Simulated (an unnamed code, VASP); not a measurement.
Y2SiClF in VASP and in the unnamed code

File INCAR:

```
SYSTEM = Y2SiClF
PREC     = Accurate       ! precision mode
ENCUT    = 600            ! plane-wave cutoff, eV
EDIFF    = 1E-7           ! SCF threshold, eV
ISMEAR   = 0              ! smearing method
SIGMA    = 0.1            ! smearing width, eV
LREAL    = .FALSE.        ! projectors in reciprocal space
LASPH    = .TRUE.         ! aspherical terms in the spheres
NELM     = 60             ! most SCF steps
ALGO     = Normal         ! electronic algorithm
ISIF     = 3              ! what is computed and relaxed
LWAVE    = .FALSE.        ! write WAVECAR
LCHARG   = .FALSE.        ! write CHGCAR
GGA      = PE             ! functional
IBRION   = 2              ! ionic algorithm
NSW      = 100            ! ionic steps
EDIFFG   = -0.01          ! ionic threshold
```

The input KPOINTS:

```
regular mesh
0
G
  12 12 4
  0 0 0
```

The input POSCAR:

```
Y2SiClF
1.0
    3.7311709239      0.0000000000      0.0000000000
   -1.8655854619      3.2312888059      0.0000000000
    0.0000000000      0.0000000000     11.2257941356
Y Si Cl F
2 1 1 1
Direct
    0.0000000000      0.0000000000      0.0064106256
    0.3333333333      0.6666666667      0.4548407167
    0.0000000000      0.0000000000      0.2738948532
    0.6666666667      0.3333333333      0.6015047778
    0.0000000000      0.0000000000      0.8298544867
```

Input for the unnamed code:

```yaml
crystal:
  lattice:
    - [3.7311709239, 0.0, 0.0]
    - [-1.8655854619, 3.2312888059, 0.0]
    - [0.0, 0.0, 11.2257941356]
  atoms:
    - { symbol: "Y", position: [0.0, 0.0, 0.0064106256] }
    - { symbol: "Y", position: [0.3333333333, 0.6666666667, 0.4548407167] }
    - { symbol: Si, position: [0.0, 0.0, 0.2738948532] }
    - { symbol: Cl, position: [0.6666666667, 0.3333333333, 0.6015047778] }
    - { symbol: F, position: [0.0, 0.0, 0.8298544867] }
basis:
  ecutwfc: 420
kpoints:
  mp_grid: { grid: [12, 12, 4] }
hamiltonian:
  xc: pbe
scf:
  occupations: { method: gaussian, width: 0.1 }
output:
  forces: true
  stress: true
  eigenvalues: true
  write_density: true
  write_potential: true
  elf: true
  volumetric_format: npy
relax:
  adjacent_minimum: "off"
  f_tol: 0.01
  max_steps: 80
  cell: { stress_tol: 0.05 }
```

Alike in both runs: task relaxation of cell and atoms; functional PBE; k mesh 12 × 12 × 4; occupations gaussian, width 0.1 eV; no spin polarisation.

|  | VASP | unnamed code |
| --- | --- | --- |
| version | VASP 6.6.1 | unnamed code |
| potentials or method | VASP PAW PBE potentials, release 64 (Y_sv, Si, Cl, F) | scalar-relativistic, plane waves, PAW |
| plane-wave cutoff (eV) | 600 | 420 |
| valence electrons in the cell | 40 | 40 |

The unnamed code gave:

```
gap on the k mesh at the Fermi level, each at its own relaxed structure (eV)  : none
relaxed volume (Å³/atom)                                                      : 27.28
relaxed length of the cell vector where the two differ most in proportion (Å) : 11.249
```

**Question.** What did VASP give for the same quantities?

**Answer.** gap on the k mesh at the Fermi level, each at its own relaxed structure (eV): none; relaxed volume (Å³/atom): 27.13; relaxed length of the cell vector where the two differ most in proportion (Å): 11.215.

A gap of «none» marks a metal or a gap that the smearing closes.

Cost of the runs:

- unnamed code: 193 s of wall time on 1 thread of an Intel Xeon at 2.5 GHz (Skylake/Cascade Lake), started by `dft run input.yaml --threads 1 --pin off --max-ram 2560MiB --backend cpu --events-out ev --progress --plain --runs-dir out`.

Each time is that of a single run on a host shared with other jobs, which can slow it. The unnamed code's time covers its whole relaxation, of 4 steps. The unnamed code was a development build. These times show the scale of the cost.
